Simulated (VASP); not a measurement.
# TiSi16 (a cell with a defect) in VASP: single point with PBE

Aim: the single point of TiSi16 (a cell with a defect) with PBE.

All numbers are computed with VASP 6.6.1; they aren't measurements. Logs are shortened: lines on timing, memory, paths and dates and some standing lists are left out, and cuts for length are marked.

### Step 1. The cell of the first run

The cell holds a defect, 17 atoms: a = 7.679 Å, b = 7.679 Å, c = 7.679 Å, α = 60.00°, β = 60.00°, γ = 60.00°.

### Step 2. Single point, PBE

File INCAR:

```
SYSTEM = TiSi16
  PREC = Accurate
  ENCUT = 520
  EDIFF = 1E-7
  ISMEAR = 0
  SIGMA = 0.02
  LREAL = Auto
  LASPH = .TRUE.
  NELM = 60
  ALGO = Normal
  ISIF = 2
  LWAVE = .FALSE.
  LCHARG = .FALSE.
  GGA = PE
  NBANDS = 52
```

File KPOINTS:

```
Automatic mesh
0
G
  2 2 2
  0 0 0
```

File POSCAR:

```
TiSi16
1.0
    0.0000000000      5.4300000000      5.4300000000
    5.4300000000      0.0000000000      5.4300000000
    5.4300000000      5.4300000000      0.0000000000
Si Ti
16 1
Direct
   -0.0008134438      0.0009981584     -0.0083580110
    0.1366617864      0.1383789134      0.0887971455
    0.0119854512      0.0124394107      0.4620685083
    0.1126415285      0.1125547882      0.6219220074
   -0.0006980663      0.5103597606     -0.0087586556
    0.1159941989      0.6268829650      0.1320514733
   -0.0267195212      0.5116889503      0.5018541436
    0.1129700737      0.6516627072      0.6211993554
    0.5084817680      0.0003966851     -0.0072436464
    0.6250979742      0.1171476980      0.1334981584
    0.5118989871     -0.0277901473      0.5032531308
    0.6514887661      0.1120149171      0.6229948435
    0.4878108656      0.4892149171      0.0359348066
    0.6253639963      0.6263470534      0.1331879374
    0.5119902394      0.5110511971      0.5032020258
    0.6127673112      0.6115293738      0.6626667587
    0.3123671271      0.3116691529      0.5624779926
```

Potentials or basis: VASP PAW PBE potentials, release 64 (Si, Ti_sv).

Launch:

```sh
$ cat potpaw_PBE.64/Si/POTCAR potpaw_PBE.64/Ti_sv/POTCAR > POTCAR
$ mpirun -np 1 vasp_std > vasp.out
```

OUTCAR:

```text
SYSTEM = TiSi16
   PREC = Accurate
   ENCUT = 520
   EDIFF = 1E-7
   ISMEAR = 0
   LREAL = Auto
   LASPH = .TRUE.
   NELM = 60
   ISIF = 2
   GGA = PE

 ion  position               nearest neighbor table
   1  0.999  0.001  0.992-   4 2.32   2 2.34   6 2.35  10 2.35
   2  0.137  0.138  0.089-   9 2.34   5 2.34   1 2.34   3 2.34
   3  0.012  0.012  0.462-   4 2.28  12 2.28   8 2.28   2 2.34
   4  0.113  0.113  0.622-   3 2.28   1 2.32  17 2.42   7 2.50  11 2.51
   5  0.999  0.510  0.991-   8 2.32   2 2.34  14 2.35   6 2.35
   6  0.116  0.627  0.132-   7 2.32  13 2.34   5 2.35   1 2.35
   7  0.973  0.512  0.502-  16 2.28   6 2.32  17 2.42   8 2.50   4 2.50
   8  0.113  0.652  0.621-   3 2.28   5 2.32  17 2.42   7 2.50  15 2.50
   9  0.508  0.000  0.993-  12 2.32   2 2.34  14 2.35  10 2.35
  10  0.625  0.117  0.133-  11 2.32  13 2.34   9 2.35   1 2.35
  11  0.512  0.972  0.503-  16 2.28  10 2.32  17 2.42  12 2.50   4 2.51
  12  0.651  0.112  0.623-   3 2.28   9 2.32  17 2.42  15 2.50  11 2.50
  13  0.488  0.489  0.036-   6 2.34  14 2.34  10 2.34  16 2.34
  14  0.625  0.626  0.133-  15 2.32  13 2.34   5 2.35   9 2.35
  15  0.512  0.511  0.503-  16 2.28  14 2.32  17 2.42  12 2.50   8 2.50
  16  0.613  0.612  0.663-  11 2.28   7 2.28  15 2.28  13 2.34
  17  0.312  0.312  0.562-  11 2.42   4 2.42  12 2.42   8 2.42  15 2.42   7 2.42

  LATTYP: Found a face centered cubic cell.
 ALAT       =    10.8600000000

  Lattice vectors:

 A1 = (   0.0000000000,   5.4300000000,   5.4300000000)
 A2 = (   5.4300000000,   0.0000000000,   5.4300000000)
 A3 = (   5.4300000000,   5.4300000000,   0.0000000000)

Analysis of symmetry for initial positions (statically):
=====================================================================
 Subroutine PRICEL returns:
 Original cell was already a primitive cell.

 Routine SETGRP: Setting up the symmetry group for a
 face centered cubic supercell.

 Subroutine GETGRP returns: Found  1 space group operations
 (whereof  1 operations were pure point group operations)
 out of a pool of 48 trial point group operations.

The static configuration has the point symmetry C_1 .

Analysis of symmetry for dynamics (positions and initial velocities):
=====================================================================
 Subroutine PRICEL returns:
 Original cell was already a primitive cell.

 Routine SETGRP: Setting up the symmetry group for a
 face centered cubic supercell.

 Subroutine GETGRP returns: Found  1 space group operations
 (whereof  1 operations were pure point group operations)
 out of a pool of 48 trial point group operations.

The dynamic configuration has the point symmetry C_1 .

 Subroutine INISYM returns: Found  1 space group operations
 (whereof  1 operations are pure point group operations),
 and found     1 'primitive' translations

----------------------------------------------------------------------------------------

                                     Primitive cell

  volume of cell :     320.2060

  direct lattice vectors                    reciprocal lattice vectors
     0.000000000  5.430000000  5.430000000    -0.092081031  0.092081031  0.092081031
     5.430000000  0.000000000  5.430000000     0.092081031 -0.092081031  0.092081031
     5.430000000  5.430000000  0.000000000     0.092081031  0.092081031 -0.092081031

  length of vectors
     7.679179644  7.679179644  7.679179644     0.159489025  0.159489025  0.159489025

  position of ions in fractional coordinates (direct lattice)
     0.999186556  0.000998158  0.991641989
     0.136661786  0.138378913  0.088797146
     0.011985451  0.012439411  0.462068508
     0.112641528  0.112554788  0.621922007
     0.999301934  0.510359761  0.991241344
     0.115994199  0.626882965  0.132051473
[... 9 lines left out ...]
     0.612767311  0.611529374  0.662666759
     0.312367127  0.311669153  0.562477993

  ion indices of the primitive-cell ions
   primitive index   ion index
                 1           1
                 2           2
                 3           3
                 4           4
                 5           5
                 6           6
[... 9 lines left out ...]
                16          16
                17          17

----------------------------------------------------------------------------------------

 KPOINTS: Automatic mesh

Automatic generation of k-mesh.
 Grid dimensions read from file:
 generate k-points for:    2    2    2

 Generating k-lattice:

  Cartesian coordinates                     Fractional coordinates (reciprocal lattice)
    -0.046040516  0.046040516  0.046040516     0.500000000  0.000000000  0.000000000
     0.046040516 -0.046040516  0.046040516     0.000000000  0.500000000  0.000000000
     0.046040516  0.046040516 -0.046040516     0.000000000  0.000000000  0.500000000

  Length of vectors
     0.079744512  0.079744512  0.079744512

  Shift w.r.t. Gamma in fractional coordinates (k-lattice)
     0.000000000  0.000000000  0.000000000

 Subroutine IBZKPT returns following result:
 ===========================================

 Found      8 irreducible k-points:

 Following reciprocal coordinates:
            Coordinates               Weight
  0.000000  0.000000  0.000000      1.000000
  0.500000  0.000000  0.000000      1.000000
  0.000000  0.500000  0.000000      1.000000
  0.000000  0.000000  0.500000      1.000000
  0.500000  0.500000  0.500000      1.000000
  0.500000  0.500000  0.000000      1.000000
  0.000000  0.500000  0.500000      1.000000
  0.500000  0.000000  0.500000      1.000000
   k-points           NKPTS =      8   k-points in BZ     NKDIM =      8   number of bands    NBANDS=     52
   number of dos      NEDOS =    301   number of ions     NIONS =     17
   total plane-waves  NPLWV = 216000
   dimension x,y,z NGX =    60 NGY =   60 NGZ =   60
   dimension x,y,z NGXF=   120 NGYF=  120 NGZF=  120
   ions per type =              16   1
   NGX,Y,Z   is equivalent  to a cutoff of  12.99, 12.99, 12.99 a.u.
   NGXF,Y,Z  is equivalent  to a cutoff of  25.98, 25.98, 25.98 a.u.
 SYSTEM =  TiSi16
   PREC   = accura    normal or accurate (medium, high low for compatibility)
   ISTART =      0    job   : 0-new  1-cont  2-samecut
   ICHARG =      2    charge: 1-file 2-atom 10-const
   ISPIN  =      1    spin polarized calculation?
   LNONCOLLINEAR =      F non collinear calculations
   LSORBIT =      F    spin-orbit coupling
   LASPH  =      T    aspherical Exc in radial PAW
   ENCUT  =  520.0 eV  38.22 Ry    6.18 a.u.  14.28 14.28 14.28*2*pi/ulx,y,z
   NELM   =     60;   NELMIN=  2; NELMDL= -5     # of ELM steps
   EDIFF  = 0.1E-06   stopping-criterion for ELM
   LREAL  =      T    real-space projection
   EDIFFG = 0.1E-05   stopping-criterion for IOM
   NSW    =      0    number of steps for IOM
   IBRION =     -1    ionic relax: 0-MD 1-quasi-New 2-CG
   NFREE  =      0    steps in history (QN), initial steepest desc. (CG)
   ISIF   =      2    stress and relaxation
   ISYM   =      2    0-nonsym 1-usesym 2-fastsym
   POTIM  = 0.5000    time-step for ionic-motion
   TEBEG  =    0.0;   TEEND  =   0.0 temperature during run
   PSTRESS=    0.0 pullay stress
   NELECT =      76.0000    total number of electrons
   NUPDOWN=      -1.0000    fix difference up-down
   EMIN   =  10.00;   EMAX   =-10.00  energy-range for DOS
   EFERMI =   0.00;   METHOD = LEGACY
   ISMEAR =     0;   SIGMA  =   0.02  broadening in eV -4-tet -1-fermi 0-gaus
   EFERMI_NEDOS =   21; number of points for ismear=-14 and -15
   IALGO  =     38    algorithm
   IMIX   =      4    mixing-type and parameters
     AMIX     =   0.40;   BMIX     =  1.00
     AMIX_MAG =   1.60;   BMIX_MAG =  1.00
  volume/ion in A,a.u.               =      18.84       127.11
  Fermi-wavevector in a.u.,A,eV,Ry     =   1.013607  1.915439 13.978610  1.027399
  Thomas-Fermi vector in A             =   2.146786
   LORBIT       =      0    0 simple, 1 ext, 2 COOP (PROOUT), +10 PAW based schemes
   GGA     = PE    functional components
   LHFCALC =     F    Hartree Fock is set to
   AEXX    =    0.0000 exact exchange contribution
   IVDW    =     0    specifies the selected vdW correction
   LEPSILON=     F    determine dielectric tensor
   LRPA    =     F    only Hartree local field effects (RPA)
 non-spin polarized calculation
 Gauss-broadening in eV      SIGMA  =   0.02
  energy-cutoff  :      520.00
  volume of cell :      320.21
 maximum number of plane-waves:      8646
 NGX is ok and might be reduce to    60

 number of electron      76.0000002 magnetization

 Free energy of the ion-electron system (eV)
  ---------------------------------------------------
  ext. energy  EPLUGINS =         0.00000000
  ---------------------------------------------------
  free energy    TOTEN  =       -90.47322957 eV

  energy without entropy =      -90.46969480  energy(sigma->0) =      -90.47146219

 E-fermi :   6.9210     XC(G=0):  -9.7435

 val. band max:        6.9045792651   @ k =   0.5000   0.0000   0.5000
 cond. band min:       6.9288466809   @ k =   0.0000   0.0000   0.0000
 fundamental gap:      0.0242674157
 Fermi energy:         6.9210459495

 k-point     1 :       0.0000    0.0000    0.0000
  band No.  band energies     occupation
      1     -49.8055      2.00000
      2     -26.2622      2.00000
      3     -26.1544      2.00000
      4     -26.1514      2.00000
      5      -5.6604      2.00000
      6      -3.4688      2.00000
[... 42 lines left out ...]
     49       8.5517      0.00000
     50       8.8927      0.00000

 k-point     2 :       0.5000    0.0000    0.0000
  band No.  band energies     occupation
      1     -49.8055      2.00000
      2     -26.2622      2.00000
      3     -26.1544      2.00000
      4     -26.1514      2.00000
      5      -4.8640      2.00000
      6      -4.8285      2.00000
[... 42 lines left out ...]
     49       9.5886      0.00000
     50       9.9795      0.00000

 k-point     3 :       0.0000    0.5000    0.0000
  band No.  band energies     occupation
      1     -49.8055      2.00000
      2     -26.2622      2.00000
      3     -26.1544      2.00000
      4     -26.1514      2.00000
      5      -4.8634      2.00000
      6      -4.8291      2.00000
[... 42 lines left out ...]
     49       9.5979      0.00000
     50       9.9791      0.00000

 k-point     4 :       0.0000    0.0000    0.5000
  band No.  band energies     occupation
      1     -49.8055      2.00000
      2     -26.2622      2.00000
      3     -26.1544      2.00000
      4     -26.1514      2.00000
      5      -4.8769      2.00000
      6      -4.8331      2.00000
[... 42 lines left out ...]
     49       9.6783      0.00000
     50       9.9034      0.00000

 k-point     5 :       0.5000    0.5000    0.5000
  band No.  band energies     occupation
      1     -49.8055      2.00000
      2     -26.2622      2.00000
      3     -26.1544      2.00000
      4     -26.1514      2.00000
      5      -4.8635      2.00000
      6      -4.8290      2.00000
[... 42 lines left out ...]
     49       9.5957      0.00000
     50       9.9791      0.00000

 k-point     6 :       0.5000    0.5000    0.0000
  band No.  band energies     occupation
      1     -49.8055      2.00000
      2     -26.2622      2.00000
      3     -26.1544      2.00000
      4     -26.1514      2.00000
      5      -4.5875      2.00000
      6      -4.5470      2.00000
[... 42 lines left out ...]
     49      10.0214      0.00000
     50      10.4652      0.00000

 k-point     7 :       0.0000    0.5000    0.5000
  band No.  band energies     occupation
      1     -49.8055      2.00000
      2     -26.2622      2.00000
      3     -26.1544      2.00000
      4     -26.1514      2.00000
      5      -4.5873      2.00000
      6      -4.5471      2.00000
[... 42 lines left out ...]
     49      10.0225      0.00000
     50      10.4650      0.00000

 k-point     8 :       0.5000    0.0000    0.5000
  band No.  band energies     occupation
      1     -49.8055      2.00000
      2     -26.2622      2.00000
      3     -26.1544      2.00000
      4     -26.1514      2.00000
      5      -4.5880      2.00000
      6      -4.5464      2.00000
[... 42 lines left out ...]
     49      10.0180      0.00000
     50      10.4652      0.00000
 [bands above 50 left out]

------------------------ aborting loop because EDIFF is reached ----------------------------------------

  FORCE on cell =-STRESS in cart. coord.  units (eV):
  Direction    XX          YY          ZZ          XY          YZ          ZX
  --------------------------------------------------------------------------------------
  -------------------------------------------------------------------------------------
  Total       12.8068969     12.8356545     12.8221631     -1.1238758      1.1372089      1.1270176
  in kB       64.0803700     64.2242611     64.1567557     -5.6234057      5.6901191      5.6391260
  external PRESSURE =      64.1537956 kB  Pullay stress =       0.0000000 kB

 VOLUME and BASIS-vectors are now :
 -----------------------------------------------------------------------------
  energy-cutoff  :      520.00
  volume of cell :      320.21
      direct lattice vectors                 reciprocal lattice vectors
     0.000000000  5.430000000  5.430000000    -0.092081031  0.092081031  0.092081031
     5.430000000  0.000000000  5.430000000     0.092081031 -0.092081031  0.092081031
     5.430000000  5.430000000  0.000000000     0.092081031  0.092081031 -0.092081031

 POSITION                                       TOTAL-FORCE (eV/Angst)
 -----------------------------------------------------------------------------------
      5.39004     10.81020      5.43100         0.008749      0.013973     -0.041045
      1.23357      1.22424      1.49347        -0.049736     -0.048439      0.046880
      2.57658      2.57411      0.13263         0.009979      0.009053     -0.010166
      3.98821      3.98868      1.22282        -0.022927     -0.022034      0.005437
      8.15369     10.80865      8.19746         0.038742      0.015943     -0.015714
      4.12101      1.34689      4.03382        -0.014096     -0.040139      0.011045
[... 9 lines left out ...]
      6.91888      6.92561      6.64793        -0.010430     -0.009671      0.010119
      4.74662      4.75041      3.38852         0.013967      0.001022      0.011906
 -----------------------------------------------------------------------------------
    total drift:                                0.010783      0.004777      0.003934

  FREE ENERGIE OF THE ION-ELECTRON SYSTEM (eV)
  ---------------------------------------------------
  free  energy   TOTEN  =       -90.4732295747 eV

  energy  without entropy=      -90.4696947994  energy(sigma->0) =      -90.47146219
```

Run time: 3.1 min. Hardware: 1 thread of Intel Xeon Platinum 8488C (Sapphire Rapids), shared host; peak memory 0.5 GiB.

What came out:

```
Free energy            : -90.4732 eV
Pressure               : 6.4 GPa
Largest force          : 0.084 eV/Å
Band gap on the k mesh : zero (bands 38 and 39 overlap by 0.23 eV)
```

Forces in eV/Å, atoms in the order of the input:
```
Si   0.009  0.014 -0.041
Si  -0.050 -0.048  0.047
Si   0.010  0.009 -0.010
Si  -0.023 -0.022  0.005
Si   0.039  0.016 -0.016
Si  -0.014 -0.040  0.011
Si   0.020  0.010 -0.018
Si  -0.005 -0.019  0.022
Si   0.009  0.040 -0.015
Si  -0.041 -0.013  0.010
Si   0.006  0.021 -0.022
Si  -0.019 -0.010  0.021
Si   0.047  0.048 -0.049
Si  -0.015 -0.016  0.038
Si   0.022  0.019 -0.004
Si  -0.010 -0.010  0.010
Ti   0.014  0.001  0.012
```

Stress tensor (GPa, compression positive):
```
 6.41 -0.56  0.56
-0.56  6.42  0.57
 0.56  0.57  6.42
```

Caveat: the k points lie up to 0.50 Å⁻¹ apart.

The gap in the log of VASP goes by the Fermi energy; the results here count the filled bands.